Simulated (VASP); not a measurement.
# Si4C (P-3m1) in VASP: notebook

Si4C is run at these levels: PBE; tasks: single point, relaxation of cell and atoms.

Everything below comes from runs of VASP 6.6.1. Logs are shortened: lines on timing, memory, paths and dates and some standing lists are left out, and cuts for length are marked.

**1. The cell of the first run**

Symmetry: P-3m1, No. 164, trigonal system. Conventional cell: a = 2.967 Å, b = 2.967 Å, c = 8.076 Å, α = 90.00°, β = 90.00°, γ = 120.00°. Within 2.7 Å of Si (site symmetry 3m) lie 3 C at 2.07 Å and 3 Si at 2.59 Å. Within 3.3 Å of Si (site symmetry 3m) lie 12 Si at 2.52 to 2.97 Å. Within 2.7 Å of C (site symmetry -3m) lie 6 Si at 2.07 Å.

The cell was generated, and may not be a known phase.

**2. Single point, PBE**

Contents of INCAR:

```
SYSTEM = Si4C
ALGO     = Normal         ! electronic algorithm
EDIFF    = 1E-6           ! SCF threshold, eV
ENCUT    = 600            ! plane-wave cutoff, eV
GGA      = PE             ! functional
GGA_COMPAT= .FALSE.      
ISIF     = 2              ! what is computed and relaxed
ISMEAR   = 0              ! smearing method
LASPH    = .TRUE.         ! aspherical terms in the spheres
LCHARG   = .FALSE.        ! write CHGCAR
LREAL    = .FALSE.        ! projectors in reciprocal space
LWAVE    = .FALSE.        ! write WAVECAR
NBANDS   = 18             ! bands
NELM     = 120            ! most SCF steps
PREC     = Accurate       ! precision mode
SIGMA    = 0.2            ! smearing width, eV
```

Contents of KPOINTS:

```
k-points
0
G
  6 6 2
  0 0 0
```

Contents of POSCAR:

```
Si4C
1.0
    2.9669179104     -0.0000000030      0.0000000000
   -1.4834589526      2.5694262829      0.0000000000
    0.0000000000      0.0000000000      8.0761576295
Si C
4 1
Direct
    0.3333333333      0.6666666667      0.8552117886
    0.3333333333      0.6666666667      0.3854977730
    0.6666666667      0.3333333333      0.1447882114
    0.6666666667      0.3333333333      0.6145022270
    0.0000000000      0.0000000000      0.0000000000
```

Potentials or basis: VASP PAW PBE potentials, release 64 (Si, C).

The run is started by

```bash
$ cat potpaw_PBE.64/Si/POTCAR potpaw_PBE.64/C/POTCAR > POTCAR
$ mpirun -np 1 vasp_std > vasp.out
```

OUTCAR:

```text
SYSTEM = Si4C
   EDIFF = 1E-6
   ENCUT = 600
   GGA = PE
   ISIF = 2
   ISMEAR = 0
   LASPH = .TRUE.
   LREAL = .FALSE.
   NELM = 120
   PREC = Accurate

 ion  position               nearest neighbor table
   1  0.333  0.667  0.855-   5 2.07   5 2.07   5 2.07   4 2.59   4 2.59   4 2.59   3 2.90   3 2.90
                             3 2.90
   2  0.333  0.667  0.385-   4 2.52   4 2.52   4 2.52   3 2.59   3 2.59   3 2.59
   3  0.667  0.333  0.145-   5 2.07   5 2.07   5 2.07   2 2.59   2 2.59   2 2.59   1 2.90   1 2.90
                             1 2.90
   4  0.667  0.333  0.615-   2 2.52   2 2.52   2 2.52   1 2.59   1 2.59   1 2.59
   5  0.000  0.000  0.000-   1 2.07   3 2.07   3 2.07   1 2.07   3 2.07   1 2.07

  LATTYP: Found a hexagonal cell.
 ALAT       =     2.9669179104
 C/A-ratio  =     2.7220697955

  Lattice vectors:

 A1 = (   2.9669179104,  -0.0000000030,   0.0000000000)
 A2 = (  -1.4834589526,   2.5694262829,   0.0000000000)
 A3 = (   0.0000000000,   0.0000000000,   8.0761576295)

Analysis of symmetry for initial positions (statically):
=====================================================================
 Subroutine PRICEL returns:
 Original cell was already a primitive cell.

 Routine SETGRP: Setting up the symmetry group for a
 hexagonal supercell.

 Subroutine GETGRP returns: Found 12 space group operations
 (whereof 12 operations were pure point group operations)
 out of a pool of 24 trial point group operations.

The static configuration has the point symmetry D_3d.

Analysis of symmetry for dynamics (positions and initial velocities):
=====================================================================
 Subroutine PRICEL returns:
 Original cell was already a primitive cell.

 Routine SETGRP: Setting up the symmetry group for a
 hexagonal supercell.

 Subroutine GETGRP returns: Found 12 space group operations
 (whereof 12 operations were pure point group operations)
 out of a pool of 24 trial point group operations.

The dynamic configuration has the point symmetry D_3d.

 Subroutine INISYM returns: Found 12 space group operations
 (whereof 12 operations are pure point group operations),
 and found     1 'primitive' translations

----------------------------------------------------------------------------------------

                                     Primitive cell

  volume of cell :      61.5668

  direct lattice vectors                    reciprocal lattice vectors
     2.966917910 -0.000000003  0.000000000     0.337050107  0.194595970  0.000000000
    -1.483458953  2.569426283  0.000000000     0.000000000  0.389191940  0.000000000
     0.000000000  0.000000000  8.076157630     0.000000000  0.000000000  0.123821258

  length of vectors
     2.966917910  2.966917910  8.076157630     0.389191940  0.389191940  0.123821258

  position of ions in fractional coordinates (direct lattice)
     0.333333333  0.666666667  0.855211789
     0.333333333  0.666666667  0.385497773
     0.666666667  0.333333333  0.144788211
     0.666666667  0.333333333  0.614502227
     0.000000000  0.000000000  0.000000000

  ion indices of the primitive-cell ions
   primitive index   ion index
                 1           1
                 2           2
                 3           3
                 4           4
                 5           5

----------------------------------------------------------------------------------------

 KPOINTS: k-points

Automatic generation of k-mesh.
 Grid dimensions read from file:
 generate k-points for:    6    6    2

 Generating k-lattice:

  Cartesian coordinates                     Fractional coordinates (reciprocal lattice)
     0.056175018  0.032432662  0.000000000     0.166666667 -0.000000000  0.000000000
     0.000000000  0.064865323  0.000000000    -0.000000000  0.166666667  0.000000000
     0.000000000  0.000000000  0.061910629     0.000000000  0.000000000  0.500000000

  Length of vectors
     0.064865323  0.064865323  0.061910629

  Shift w.r.t. Gamma in fractional coordinates (k-lattice)
     0.000000000  0.000000000  0.000000000

 Subroutine IBZKPT returns following result:
 ===========================================

 Found     14 irreducible k-points:

 Following reciprocal coordinates:
            Coordinates               Weight
  0.000000  0.000000  0.000000      1.000000
  0.166667  0.000000  0.000000      6.000000
  0.333333 -0.000000  0.000000      6.000000
  0.500000 -0.000000  0.000000      3.000000
  0.166667  0.166667  0.000000      6.000000
  0.333333  0.166667  0.000000     12.000000
  0.333333  0.333333  0.000000      2.000000
  0.000000  0.000000  0.500000      1.000000
  0.166667  0.000000  0.500000      6.000000
  0.333333 -0.000000  0.500000      6.000000
  0.500000 -0.000000  0.500000      3.000000
  0.166667  0.166667  0.500000      6.000000
  0.333333  0.166667  0.500000     12.000000
  0.333333  0.333333  0.500000      2.000000
   k-points           NKPTS =     14   k-points in BZ     NKDIM =     14   number of bands    NBANDS=     18
   number of dos      NEDOS =    301   number of ions     NIONS =      5
   total plane-waves  NPLWV =  40320
   dimension x,y,z NGX =    24 NGY =   24 NGZ =   70
   dimension x,y,z NGXF=    48 NGYF=   48 NGZF=  140
   ions per type =               4   1
   NGX,Y,Z   is equivalent  to a cutoff of  13.45, 13.45, 14.41 a.u.
   NGXF,Y,Z  is equivalent  to a cutoff of  26.90, 26.90, 28.82 a.u.
 SYSTEM =  Si4C
   PREC   = accura    normal or accurate (medium, high low for compatibility)
   ISTART =      0    job   : 0-new  1-cont  2-samecut
   ICHARG =      2    charge: 1-file 2-atom 10-const
   ISPIN  =      1    spin polarized calculation?
   LNONCOLLINEAR =      F non collinear calculations
   LSORBIT =      F    spin-orbit coupling
   LASPH  =      T    aspherical Exc in radial PAW
   ENCUT  =  600.0 eV  44.10 Ry    6.64 a.u.   5.93  5.93 16.13*2*pi/ulx,y,z
   NELM   =    120;   NELMIN=  2; NELMDL= -5     # of ELM steps
   EDIFF  = 0.1E-05   stopping-criterion for ELM
   LREAL  =      F    real-space projection
   EDIFFG = 0.1E-04   stopping-criterion for IOM
   NSW    =      0    number of steps for IOM
   IBRION =     -1    ionic relax: 0-MD 1-quasi-New 2-CG
   NFREE  =      0    steps in history (QN), initial steepest desc. (CG)
   ISIF   =      2    stress and relaxation
   ISYM   =      2    0-nonsym 1-usesym 2-fastsym
   POTIM  = 0.5000    time-step for ionic-motion
   TEBEG  =    0.0;   TEEND  =   0.0 temperature during run
   PSTRESS=    0.0 pullay stress
   NELECT =      20.0000    total number of electrons
   NUPDOWN=      -1.0000    fix difference up-down
   EMIN   =  10.00;   EMAX   =-10.00  energy-range for DOS
   EFERMI =   0.00;   METHOD = LEGACY
   ISMEAR =     0;   SIGMA  =   0.20  broadening in eV -4-tet -1-fermi 0-gaus
   EFERMI_NEDOS =   21; number of points for ismear=-14 and -15
   IALGO  =     38    algorithm
   IMIX   =      4    mixing-type and parameters
     AMIX     =   0.40;   BMIX     =  1.00
     AMIX_MAG =   1.60;   BMIX_MAG =  1.00
  volume/ion in A,a.u.               =      12.31        83.09
  Fermi-wavevector in a.u.,A,eV,Ry     =   1.125389  2.126677 17.231784  1.266500
  Thomas-Fermi vector in A             =   2.262066
   LORBIT       =      0    0 simple, 1 ext, 2 COOP (PROOUT), +10 PAW based schemes
   GGA     = PE    functional components
   LHFCALC =     F    Hartree Fock is set to
   AEXX    =    0.0000 exact exchange contribution
   IVDW    =     0    specifies the selected vdW correction
   LEPSILON=     F    determine dielectric tensor
   LRPA    =     F    only Hartree local field effects (RPA)
 non-spin polarized calculation
 Gauss-broadening in eV      SIGMA  =   0.20
  energy-cutoff  :      600.00
  volume of cell :       61.57
 maximum number of plane-waves:      2072
 NGX is ok and might be reduce to    24

 number of electron      20.0000000 magnetization

 Free energy of the ion-electron system (eV)
  ---------------------------------------------------
  ext. energy  EPLUGINS =         0.00000000
  ---------------------------------------------------
  free energy    TOTEN  =       -27.95668432 eV

  energy without entropy =      -27.92451948  energy(sigma->0) =      -27.94060190

 E-fermi :  10.7752     XC(G=0): -11.4935

 val. band max:       10.6797011166   @ k =   0.3333   0.1667   0.0000
 cond. band min:      10.9391690033   @ k =   0.1667   0.1667   0.5000
 fundamental gap:      0.2594678867
 Fermi energy:        10.7752384501

 k-point     1 :       0.0000    0.0000    0.0000
  band No.  band energies     occupation
      1      -6.3546      2.00000
      2      -2.7426      2.00000
      3      -2.1294      2.00000
      4       3.4791      2.00000
      5       3.5638      2.00000
      6       8.9845      2.00000
[... 10 lines left out ...]
     17      18.0609      0.00000
     18      18.0609      0.00000

 k-point     2 :       0.1667    0.0000    0.0000
  band No.  band energies     occupation
      1      -5.8090      2.00000
      2      -2.1543      2.00000
      3      -1.5350      2.00000
      4       3.9861      2.00000
      5       4.0832      2.00000
      6       6.5459      2.00000
[... 10 lines left out ...]
     17      17.1642      0.00000
     18      17.5655      0.00000

 k-point     3 :       0.3333   -0.0000    0.0000
  band No.  band energies     occupation
      1      -4.2218      2.00000
      2      -0.4351      2.00000
      3       0.2243      2.00000
      4       2.4582      2.00000
      5       5.3123      2.00000
      6       5.7571      2.00000
[... 10 lines left out ...]
     17      16.6689      0.00000
     18      17.5203      0.00000

 k-point     4 :       0.5000   -0.0000    0.0000
  band No.  band energies     occupation
      1      -2.3891      2.00000
      2      -0.4035      2.00000
      3       2.1589      2.00000
      4       3.0344      2.00000
      5       3.0856      2.00000
      6       3.1528      2.00000
[... 10 lines left out ...]
     17      17.2613      0.00000
     18      18.2403      0.00000

 k-point     5 :       0.1667    0.1667    0.0000
  band No.  band energies     occupation
      1      -4.7393      2.00000
      2      -0.9934      2.00000
      3      -0.3565      2.00000
      4       3.9908      2.00000
      5       5.0047      2.00000
      6       5.3992      2.00000
[... 10 lines left out ...]
     17      16.6451      0.00000
     18      17.4030      0.00000

 k-point     6 :       0.3333    0.1667    0.0000
  band No.  band energies     occupation
      1      -2.7835      2.00000
      2       0.6958      2.00000
      3       1.6231      2.00000
      4       1.9760      2.00000
      5       4.1771      2.00000
      6       5.0670      2.00000
[... 97 lines left out ...]
 k-point    11 :       0.5000   -0.0000    0.5000
  band No.  band energies     occupation
      1      -2.3838      2.00000
      2      -0.3247      2.00000
      3       1.5138      2.00000
      4       2.3078      2.00000
      5       4.7605      2.00000
      6       4.8490      2.00000
[... 10 lines left out ...]
     17      14.8869      0.00000
     18      15.0286      0.00000

 k-point    12 :       0.1667    0.1667    0.5000
  band No.  band energies     occupation
      1      -4.7146      2.00000
      2      -1.6244      2.00000
      3       1.6503      2.00000
      4       1.7313      2.00000
      5       4.3111      2.00000
      6       5.8756      2.00000
[... 10 lines left out ...]
     17      17.4701      0.00000
     18      19.2967      0.00000

 k-point    13 :       0.3333    0.1667    0.5000
  band No.  band energies     occupation
      1      -2.7695      2.00000
      2       0.6976      2.00000
      3       0.9636      2.00000
      4       3.6314      2.00000
      5       3.9867      2.00000
      6       4.4101      2.00000
[... 10 lines left out ...]
     17      16.8370      0.00000
     18      18.0258      0.00000

 k-point    14 :       0.3333    0.3333    0.5000
  band No.  band energies     occupation
      1      -1.5434      2.00000
      2       1.3388      2.00000
      3       1.3388      2.00000
      4       3.3038      2.00000
      5       3.3038      2.00000
      6       4.1177      2.00000
[... 10 lines left out ...]
     17      15.5494      0.00000
     18      16.0519      0.00000

------------------------ aborting loop because EDIFF is reached ----------------------------------------

  FORCE on cell =-STRESS in cart. coord.  units (eV):
  Direction    XX          YY          ZZ          XY          YZ          ZX
  --------------------------------------------------------------------------------------
  -------------------------------------------------------------------------------------
  Total        0.0135427      0.0135427      0.1567760      0.0000000      0.0000000     -0.0000000
  in kB        0.3524284      0.3524284      4.0798460      0.0000000      0.0000000     -0.0000000
  external PRESSURE =       1.5949010 kB  Pullay stress =       0.0000000 kB

 VOLUME and BASIS-vectors are now :
 -----------------------------------------------------------------------------
  energy-cutoff  :      600.00
  volume of cell :       61.57
      direct lattice vectors                 reciprocal lattice vectors
     2.966917910 -0.000000003  0.000000000     0.337050107  0.194595970  0.000000000
    -1.483458953  2.569426283  0.000000000     0.000000000  0.389191940  0.000000000
     0.000000000  0.000000000  8.076157630     0.000000000  0.000000000  0.123821258

 POSITION                                       TOTAL-FORCE (eV/Angst)
 -----------------------------------------------------------------------------------
      0.00000      1.71295      6.90683         0.000000     -0.000000     -0.010336
      0.00000      1.71295      3.11334         0.000000      0.000000     -0.041011
      1.48346      0.85648      1.16933         0.000000      0.000000      0.010336
      1.48346      0.85648      4.96282        -0.000000     -0.000000      0.041011
      0.00000      0.00000      0.00000         0.000000      0.000000      0.000000
 -----------------------------------------------------------------------------------
    total drift:                               -0.000000     -0.000000      0.000000

  FREE ENERGIE OF THE ION-ELECTRON SYSTEM (eV)
  ---------------------------------------------------
  free  energy   TOTEN  =       -27.9566843221 eV

  energy  without entropy=      -27.9245194780  energy(sigma->0) =      -27.94060190
```

It took 15 s on 1 thread of Intel Xeon (Emerald Rapids), shared host; peak memory 0.19 GiB.

What came out:

| Item | Value |
| --- | --- |
| Free energy | -27.9567 eV |
| Pressure | 0.2 GPa |
| Largest force | 0.041 eV/Å |
| Band gap on the k mesh | zero (bands 10 and 11 overlap by 7.70 eV) |

Forces on the atoms (eV/Å):
```
Si   0.000  0.000 -0.010
Si   0.000  0.000 -0.041
Si   0.000  0.000  0.010
Si   0.000  0.000  0.041
C    0.000  0.000  0.000
```

Caveat: the k points lie up to 0.41 Å⁻¹ apart, too coarse for converged energies and pressures of a metal.

[end of part 1 of 2]

The gap in the log of VASP goes by the Fermi energy; the results here count the filled bands.